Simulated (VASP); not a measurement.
# S (P6_3/mmc) in VASP: notebook

Runs on S. Level: PBE. Tasks: single point, relaxation of cell and atoms.

Program: VASP 6.6.1. These are calculated values, not measurements. Logs are shortened: lines on timing, memory, paths and dates and some standing lists are left out, and cuts for length are marked.

**1. The cell of the first run**

The structure is hexagonal, space group P6_3/mmc (No. 194). Conventional cell: a = 3.278 Å, b = 3.278 Å, c = 3.590 Å, α = 90.00°, β = 90.00°, γ = 120.00°. S (site symmetry -6m2) has 12 S at 2.61 to 3.28 Å within 3.4 Å.

This isn't the form of S at room conditions, which is orthorhombic, of S8 rings.

**2. Single point, PBE**

The input, INCAR:

```
SYSTEM = S
  PREC = Accurate
  ENCUT = 500
  EDIFF = 1E-6
  ISMEAR = 0
  SIGMA = 0.1
  LREAL = .False.
  LASPH = .True.
  NELM = 120
  ALGO = Normal
  ISIF = 2
  LWAVE = .False.
  LCHARG = .False.
  GGA = PE
  NBANDS = 13
  GGA_COMPAT = .False.
```

The input, KPOINTS:

```
regular mesh
0
Gamma
  6 6 4
  0 0 0
```

The input, POSCAR:

```
S
1.0
    3.2780094672      0.0000000000      0.0000000000
   -1.6390047336      2.8388394725      0.0000000000
    0.0000000000      0.0000000000      3.5904563157
S
2
Direct
    0.3333333333      0.6666666667      0.2500000000
    0.6666666667      0.3333333333      0.7500000000
```

Potentials or basis: VASP PAW PBE potentials, release 64 (S).

Command:

```
$ cat potpaw_PBE.64/S/POTCAR > POTCAR
$ mpirun -np 1 vasp_std > vasp.out
```

OUTCAR:

```text
SYSTEM = S
   PREC = Accurate
   ENCUT = 500
   EDIFF = 1E-6
   ISMEAR = 0
   LREAL = .False.
   LASPH = .True.
   NELM = 120
   ISIF = 2
   GGA = PE

 ion  position               nearest neighbor table
   1  0.333  0.667  0.250-   2 2.61   2 2.61   2 2.61   2 2.61   2 2.61   2 2.61
   2  0.667  0.333  0.750-   1 2.61   1 2.61   1 2.61   1 2.61   1 2.61   1 2.61

  LATTYP: Found a hexagonal cell.
 ALAT       =     3.2780094672
 C/A-ratio  =     1.0953160299

  Lattice vectors:

 A1 = (   3.2780094672,   0.0000000000,   0.0000000000)
 A2 = (  -1.6390047336,   2.8388394725,   0.0000000000)
 A3 = (   0.0000000000,   0.0000000000,   3.5904563157)

Analysis of symmetry for initial positions (statically):
=====================================================================
 Subroutine PRICEL returns:
 Original cell was already a primitive cell.

 Routine SETGRP: Setting up the symmetry group for a
 hexagonal supercell.

 Subroutine GETGRP returns: Found 24 space group operations
 (whereof 12 operations were pure point group operations)
 out of a pool of 24 trial point group operations.

The static configuration has the point symmetry D_3d.
 The point group associated with its full space group is D_6h.

Analysis of symmetry for dynamics (positions and initial velocities):
=====================================================================
 Subroutine PRICEL returns:
 Original cell was already a primitive cell.

 Routine SETGRP: Setting up the symmetry group for a
 hexagonal supercell.

 Subroutine GETGRP returns: Found 24 space group operations
 (whereof 12 operations were pure point group operations)
 out of a pool of 24 trial point group operations.

The dynamic configuration has the point symmetry D_3d.
 The point group associated with its full space group is D_6h.

 Subroutine INISYM returns: Found 24 space group operations
 (whereof 12 operations are pure point group operations),
 and found     1 'primitive' translations

----------------------------------------------------------------------------------------

                                     Primitive cell

  volume of cell :      33.4119

  direct lattice vectors                    reciprocal lattice vectors
     3.278009467  0.000000000  0.000000000     0.305063182  0.176128310  0.000000000
    -1.639004734  2.838839473  0.000000000     0.000000000  0.352256621  0.000000000
     0.000000000  0.000000000  3.590456316     0.000000000  0.000000000  0.278516131

  length of vectors
[... 88 lines left out ...]
   PSTRESS=    0.0 pullay stress
   NELECT =      12.0000    total number of electrons
   NUPDOWN=      -1.0000    fix difference up-down
   EMIN   =  10.00;   EMAX   =-10.00  energy-range for DOS
   EFERMI =   0.00;   METHOD = LEGACY
   ISMEAR =     0;   SIGMA  =   0.10  broadening in eV -4-tet -1-fermi 0-gaus
   EFERMI_NEDOS =   21; number of points for ismear=-14 and -15
   IALGO  =     38    algorithm
   IMIX   =      4    mixing-type and parameters
     AMIX     =   0.40;   BMIX     =  1.00
     AMIX_MAG =   1.60;   BMIX_MAG =  1.00
  volume/ion in A,a.u.               =      16.71       112.74
  Fermi-wavevector in a.u.,A,eV,Ry     =   1.163684  2.199044 18.424468  1.354160
  Thomas-Fermi vector in A             =   2.300231
   LORBIT       =      0    0 simple, 1 ext, 2 COOP (PROOUT), +10 PAW based schemes
   GGA     = PE    functional components
   LHFCALC =     F    Hartree Fock is set to
   AEXX    =    0.0000 exact exchange contribution
   IVDW    =     0    specifies the selected vdW correction
   LEPSILON=     F    determine dielectric tensor
   LRPA    =     F    only Hartree local field effects (RPA)
 non-spin polarized calculation
 Gauss-broadening in eV      SIGMA  =   0.10
  energy-cutoff  :      500.00
  volume of cell :       33.41
 maximum number of plane-waves:       864
 NGX is ok and might be reduce to    24

 number of electron      11.9999995 magnetization

 Free energy of the ion-electron system (eV)
  ---------------------------------------------------
  ext. energy  EPLUGINS =         0.00000000
  ---------------------------------------------------
  free energy    TOTEN  =        -6.50860848 eV

  energy without entropy =       -6.50242647  energy(sigma->0) =       -6.50551748

 E-fermi :   6.7523     XC(G=0): -10.7824

 val. band max:        6.6989461361   @ k =   0.0000   0.0000   0.5000
 cond. band min:       7.2822690813   @ k =   0.1667   0.1667   0.0000
 fundamental gap:      0.5833229452
 Fermi energy:         6.7522768069

 k-point     1 :       0.0000    0.0000    0.0000
  band No.  band energies     occupation
      1      -9.8030      2.00000
      2      -2.2210      2.00000
      3       1.2955      2.00000
      4       4.8466      2.00000
      5       4.8466      2.00000
      6       8.0576      0.00000
      7       8.0576      0.00000
      8      10.8831      0.00000
      9      11.4964      0.00000
     10      16.4833      0.00000
     11      17.6752      0.00000
     12      17.6752      0.00000
     13      18.7721      0.00000
[... 306 lines left out ...]
  band No.  band energies     occupation
      1      -5.2971      2.00000
      2      -5.2971      2.00000
      3       0.2084      2.00000
      4       0.2084      2.00000
      5       2.8879      2.00000
      6       2.8879      2.00000
      7      10.5780      0.00000
      8      10.5780      0.00000
      9      18.1014      0.00000
     10      18.1014      0.00000
     11      20.4254      0.00000
     12      20.4254      0.00000
     13      21.6610      0.00000

------------------------ aborting loop because EDIFF is reached ----------------------------------------

  FORCE on cell =-STRESS in cart. coord.  units (eV):
  Direction    XX          YY          ZZ          XY          YZ          ZX
  --------------------------------------------------------------------------------------
  -------------------------------------------------------------------------------------
  Total        0.0431473      0.0431473     -0.0109508      0.0000000     -0.0000000      0.0000000
  in kB        2.0690156      2.0690156     -0.5251185      0.0000000     -0.0000000      0.0000000
  external PRESSURE =       1.2043042 kB  Pullay stress =       0.0000000 kB

 VOLUME and BASIS-vectors are now :
 -----------------------------------------------------------------------------
  energy-cutoff  :      500.00
  volume of cell :       33.41
      direct lattice vectors                 reciprocal lattice vectors
     3.278009467  0.000000000  0.000000000     0.305063182  0.176128310  0.000000000
    -1.639004734  2.838839473  0.000000000     0.000000000  0.352256621  0.000000000
     0.000000000  0.000000000  3.590456316     0.000000000  0.000000000  0.278516131

 POSITION                                       TOTAL-FORCE (eV/Angst)
 -----------------------------------------------------------------------------------
     -0.00000      1.89256      0.89761         0.000000      0.000000      0.000000
      1.63900      0.94628      2.69284        -0.000000     -0.000000      0.000000
 -----------------------------------------------------------------------------------
    total drift:                               -0.000000      0.000000     -0.000000

  FREE ENERGIE OF THE ION-ELECTRON SYSTEM (eV)
  ---------------------------------------------------
  free  energy   TOTEN  =        -6.5086084843 eV

  energy  without entropy=       -6.5024264682  energy(sigma->0) =       -6.50551748
```

OSZICAR:

```text
N       E                     dE             d eps       ncg     rms          rms(c)
DAV:   1     0.465970987893E+02    0.46597E+02   -0.57098E+03   546   0.806E+02
DAV:   2    -0.403811556283E+01   -0.50635E+02   -0.48490E+02   735   0.142E+02
DAV:   3    -0.648507064627E+01   -0.24470E+01   -0.24189E+01   706   0.318E+01
DAV:   4    -0.650523825091E+01   -0.20168E-01   -0.20163E-01   661   0.353E+00
DAV:   5    -0.650547815716E+01   -0.23991E-03   -0.23990E-03   722   0.377E-01    0.126E+01
DAV:   6    -0.650667243349E+01   -0.11943E-02   -0.29735E-03   696   0.379E-01    0.755E+00
DAV:   7    -0.650861146374E+01   -0.19390E-02   -0.54610E-03   696   0.531E-01    0.125E-01
DAV:   8    -0.650859840621E+01    0.13058E-04   -0.29318E-04   706   0.108E-01    0.275E-02
DAV:   9    -0.650860754255E+01   -0.91363E-05   -0.14275E-05   724   0.242E-02    0.859E-03
DAV:  10    -0.650860848427E+01   -0.94172E-06   -0.24399E-06   681   0.104E-02
   1 F= -.65086085E+01 E0= -.65055175E+01  d E =-.618202E-02
```

Run time: 10 s. Hardware: 1 thread of Intel Xeon 8259CL, shared host; peak memory 0.14 GiB.

Results:

```
Free energy            : -6.5086 eV
Pressure               : 0.1 GPa
Band gap on the k mesh : zero (bands 6 and 7 overlap by 2.59 eV)
```

Levels at points of the mesh, in eV from the Fermi level:
| k point | band 3 | band 4 | band 5 | band 6 | band 7 | band 8 | band 9 | band 10 |
| --- | --- | --- | --- | --- | --- | --- | --- | --- |
| (0.00, 0.00, 0.00) | -5.46 | -1.91 | -1.91 | 1.31 | 1.31 | 4.13 | 4.74 | 9.73 |
| (0.50, 0.00, 0.00) | -4.09 | -3.73 | -3.02 | -0.66 | -0.66 | 2.68 | 4.36 | 9.82 |
| (0.00, 0.00, 0.50) | -0.21 | -0.21 | -0.21 | -0.21 | -0.05 | -0.05 | 8.82 | 8.82 |
| (0.50, 0.00, 0.50) | -6.77 | -6.77 | -1.48 | -1.48 | 1.59 | 1.59 | 9.64 | 9.64 |

Caveat: the k points lie up to 0.44 Å⁻¹ apart, too coarse for converged energies and pressures of a metal.

**3. Single point, PBE**

This run uses another cell than the first one, of 17.09 Å³/atom.

The input, INCAR:

```
  PREC = Accurate
  ENCUT = 500
  EDIFF = 1E-6
  ISMEAR = 0
  SIGMA = 0.1
  LREAL = False
  LASPH = True
  NELM = 120
  ALGO = Normal
  ISIF = 2
  LWAVE = False
  LCHARG = False
  GGA = PE
  NBANDS = 13
  GGA_COMPAT = False
```

The input, KPOINTS:

```
Automatic mesh
0
Gamma
  6 6 6
```

The input, POSCAR:

```
S
1.0
    3.3424095371      0.0000000000      0.0000000000
   -1.6712047685      2.8946115690      0.0000000000
    0.0000000000      0.0000000000      3.5333969754
S
2
Direct
    0.3333333333      0.6666666667      0.2500000000
    0.6666666667      0.3333333333      0.7500000000
```

Potentials or basis: VASP PAW PBE potentials, release 64 (S).

Command:

```
$ cat potpaw_PBE.64/S/POTCAR > POTCAR
$ mpirun -np 1 vasp_std > vasp.out
```

OUTCAR:

```text
PREC = Accurate
   ENCUT = 500
   EDIFF = 1E-6
   ISMEAR = 0
   LREAL = False
   LASPH = True
   NELM = 120
   ISIF = 2
   GGA = PE

 ion  position               nearest neighbor table
   1  0.333  0.667  0.250-   2 2.62   2 2.62   2 2.62   2 2.62   2 2.62   2 2.62
   2  0.667  0.333  0.750-   1 2.62   1 2.62   1 2.62   1 2.62   1 2.62   1 2.62

  LATTYP: Found a hexagonal cell.
 ALAT       =     3.3424095371
 C/A-ratio  =     1.0571406454

  Lattice vectors:

[... 572 lines left out ...]

------------------------ aborting loop because EDIFF is reached ----------------------------------------

  FORCE on cell =-STRESS in cart. coord.  units (eV):
  Direction    XX          YY          ZZ          XY          YZ          ZX
  --------------------------------------------------------------------------------------
  -------------------------------------------------------------------------------------
  Total       -0.0185587     -0.0185587     -0.0828128     -0.0000000      0.0000000      0.0000000
  in kB       -0.8697903     -0.8697903     -3.8811967     -0.0000000      0.0000000      0.0000000
  external PRESSURE =      -1.8735925 kB  Pullay stress =       0.0000000 kB

 VOLUME and BASIS-vectors are now :
 -----------------------------------------------------------------------------
  energy-cutoff  :      500.00
  volume of cell :       34.19
      direct lattice vectors                 reciprocal lattice vectors
     3.342409537  0.000000000  0.000000000     0.299185360  0.172734748  0.000000000
    -1.671204768  2.894611569  0.000000000     0.000000000  0.345469496  0.000000000
     0.000000000  0.000000000  3.533396975     0.000000000  0.000000000  0.283013770

 POSITION                                       TOTAL-FORCE (eV/Angst)
 -----------------------------------------------------------------------------------
     -0.00000      1.92974      0.88335         0.000000      0.000000      0.000000
      1.67120      0.96487      2.65005        -0.000000     -0.000000      0.000000
 -----------------------------------------------------------------------------------
    total drift:                               -0.000000      0.000000      0.000000

  FREE ENERGIE OF THE ION-ELECTRON SYSTEM (eV)
  ---------------------------------------------------
  free  energy   TOTEN  =        -6.5591126014 eV

  energy  without entropy=       -6.5516975955  energy(sigma->0) =       -6.55540510
```

Wall time 11 s (1 thread of Intel Xeon 8259CL, shared host); peak memory 0.14 GiB.

Results:

| Property | Result |
| --- | --- |
| Free energy | -6.5591 eV |
| Pressure | -0.2 GPa |
| Band gap on the k mesh | zero (bands 6 and 7 overlap by 2.26 eV) |

Caveat: the k points lie up to 0.36 Å⁻¹ apart, too coarse for converged energies and pressures of a metal.

**4. Relaxation of cell and atoms, PBE**

The input, INCAR:

```
  PREC = Accurate
  ENCUT = 500
  EDIFF = 1E-7
  ISMEAR = 0
  SIGMA = 0.1
  LREAL = F
  LASPH = T
  NELM = 120
  ALGO = Normal
  ISIF = 3
  LWAVE = F
  LCHARG = F
  GGA = PE
  IBRION = 2
  NSW = 90
  EDIFFG = -0.04
  GGA_COMPAT = F
  NELMIN = 4
```

KPOINTS is that of step 3.

The input, POSCAR:

```
S
1.0
    3.2780094672      0.0000000000      0.0000000000
   -1.6390047336      2.8388394725      0.0000000000
    0.0000000000      0.0000000000      3.5904563157
S
2
Direct
    0.3333333333      0.6666666667      0.2500000000
    0.6666666667      0.3333333333      0.7500000000
```

Command:

```
$ cat potpaw_PBE.64/S/POTCAR > POTCAR
$ mpirun -np 1 vasp_std > vasp.out
```

It took 29 s on 1 thread of Intel Xeon 8259CL, shared host; peak memory 0.14 GiB.

It converged, with:

```
Free energy                           : -6.5587 eV
Relaxed volume                        : 17.07 Å³/atom
Relaxed cell                          : a = 3.344 Å, b = 3.344 Å, c = 3.524 Å, α = 90.00°, β = 90.00°, γ = 120.00°
Space group after relaxing (to 0.1 Å) : P6_3/mmc (No. 194)
Energy gained by relaxing             : 5.0 meV/atom
Ionic steps                           : 5
Pressure after relaxing               : 0.0 GPa
Band gap on the k mesh                : zero (bands 6 and 7 overlap by 2.23 eV)
```

Stress tensor (GPa, compression positive):
```
-0.06  0.00  0.00
 0.00 -0.06  0.00
 0.00  0.00  0.19
```

Step by step:
```
step  energy change (eV)  largest force (eV/Å)  pressure (GPa)  volume (Å³)
   1              0.0000                0.0000            0.41        33.41
   2             -0.0064                0.0000            0.54        33.62
   3             -0.0094                0.0000            0.67        33.86
   4             -0.0096                0.0000           -0.47        34.35
   5             -0.0099                0.0000            0.02        34.13
```

Final structure:
```xyz
2
Lattice="3.3443 0.0000 0.0000 -1.6722 2.8962 0.0000 0.0000 0.0000 3.5242" Properties=species:S:1:pos:R:3 pbc="T T T"
S     0.0000    1.9308    0.8810
S     1.6721    0.9654    2.6431
```

Levels at points of the mesh, in eV from the Fermi level:
```tsv
k point	band 3	band 4	band 5	band 6	band 7	band 8	band 9	band 10
(0.00, 0.00, 0.00)	-5.27	-2.40	-2.40	0.92	0.92	3.75	4.39	9.18
(0.50, 0.00, 0.00)	-4.14	-4.13	-2.98	-0.71	-0.53	2.50	4.23	9.69
(0.00, 0.00, 0.50)	-0.61	-0.61	-0.61	-0.61	-0.45	-0.45	8.40	8.40
(0.50, 0.00, 0.50)	-6.86	-6.86	-1.78	-1.78	1.34	1.34	9.59	9.59
```

Caveat: the k points lie up to 0.36 Å⁻¹ apart in the final cell, too coarse for converged energies and pressures of a metal.

**5. Single point, PBE**

The input, INCAR:

```
  PREC = Accurate
  ENCUT = 520
  EDIFF = 1E-6
  ISMEAR = 0
  SIGMA = 0.1
  LREAL = False
  LASPH = True
  NELM = 100
  ALGO = Normal
  ISIF = 2
  LWAVE = False
  LCHARG = False
  GGA = PE
  NBANDS = 34
```

The input, KPOINTS:

```
Automatic mesh
0
Gamma
  6 6 2
```

The input, POSCAR:

```
S
1.0
    3.8992467502     -0.0000000001      0.0000000000
   -1.9496233751      3.3768467413      0.0000000000
    0.0000000000      0.0000000000     19.2205109893
S
8
Direct
    0.0000000000      0.0000000000      0.1085359222
    0.0000000000      0.0000000000      0.6085359222
    0.0000000000      0.0000000000      0.3914640778
    0.0000000000      0.0000000000      0.8914640778
    0.3333333333      0.6666666667      0.1391124005
    0.6666666667      0.3333333333      0.6391124005
    0.3333333333      0.6666666667      0.3608875995
    0.6666666667      0.3333333333      0.8608875995
```

Command:

```
$ cat potpaw_PBE.64/S/POTCAR > POTCAR
$ mpirun -np 1 vasp_std > vasp.out
```

Run time: 85 s. Hardware: 1 thread of AMD EPYC 9R14 (Zen 4), shared host; peak memory 0.34 GiB.

Results (log left out):

```
Free energy            : -27.9680 eV
Pressure               : -0.1 GPa
Largest force          : 0.013 eV/Å
Band gap on the k mesh : zero (bands 24 and 25 overlap by 0.81 eV)
```

Forces on the atoms (eV/Å):
```
S    0.000  0.000  0.013
S    0.000  0.000  0.013
S    0.000  0.000 -0.013
S    0.000  0.000 -0.013
S    0.000  0.000 -0.011
S    0.000  0.000 -0.011
S    0.000  0.000  0.011
S    0.000  0.000  0.011
```

Stress tensor (GPa, compression positive):
```
-0.11  0.00  0.00
 0.00 -0.11  0.00
 0.00  0.00  0.03
```

Levels at points of the mesh, in eV from the Fermi level:
```tsv
k point	band 21	band 22	band 23	band 24	band 25	band 26	band 27	band 28
(0.00, 0.00, 0.00)	-0.66	-0.31	-0.28	-0.21	-0.21	-0.20	-0.20	-0.20
(0.50, 0.00, 0.00)	-2.05	-1.93	-1.92	-1.83	2.49	2.54	2.55	2.61
(0.00, 0.00, 0.50)	-0.55	-0.55	-0.21	-0.21	-0.21	-0.21	-0.19	-0.19
(0.50, 0.00, 0.50)	-2.01	-2.01	-1.85	-1.85	2.51	2.51	2.59	2.59
```

Caveat: this functional lacks dispersion, which binds layers or chains, so the pressure and a relaxed spacing across them are unreliable.

**6. The runs side by side**

```csv
task,cell,k mesh,cutoff (eV),gap on the mesh (eV),pressure (GPa)
single point,"a = 3.278, b = 3.278, c = 3.590 Å, angles 90.0, 90.0, 120.0°, 2 atoms, atomic positions A",6 × 6 × 4,500,none,0.1
single point,"a = 3.342, b = 3.342, c = 3.533 Å, angles 90.0, 90.0, 120.0°, 2 atoms, atomic positions A",6 × 6 × 6,500,none,-0.2
relaxation of cell and atoms,"relaxed from a = 3.278, b = 3.278, c = 3.590 Å, angles 90.0, 90.0, 120.0°, 2 atoms, atomic positions A",6 × 6 × 6,500,none,0.0
single point,"a = 3.899, b = 3.899, c = 19.221 Å, angles 90.0, 90.0, 120.0°, 8 atoms, atomic positions B",6 × 6 × 2,520,none,-0.1
```

Alike in all rows: level PBE; potentials or basis VASP PAW PBE potentials, release 64 (S); no spin polarisation; smearing gaussian 0.1 eV.

Caveats: some runs use coarse meshes; this functional lacks dispersion, which binds layers or chains, so the pressure and a relaxed spacing across them are unreliable (at least some runs).

Absolute energies hang on the potentials; compare differences alone.

The gap in the log of VASP goes by the Fermi energy; the results here count the filled bands.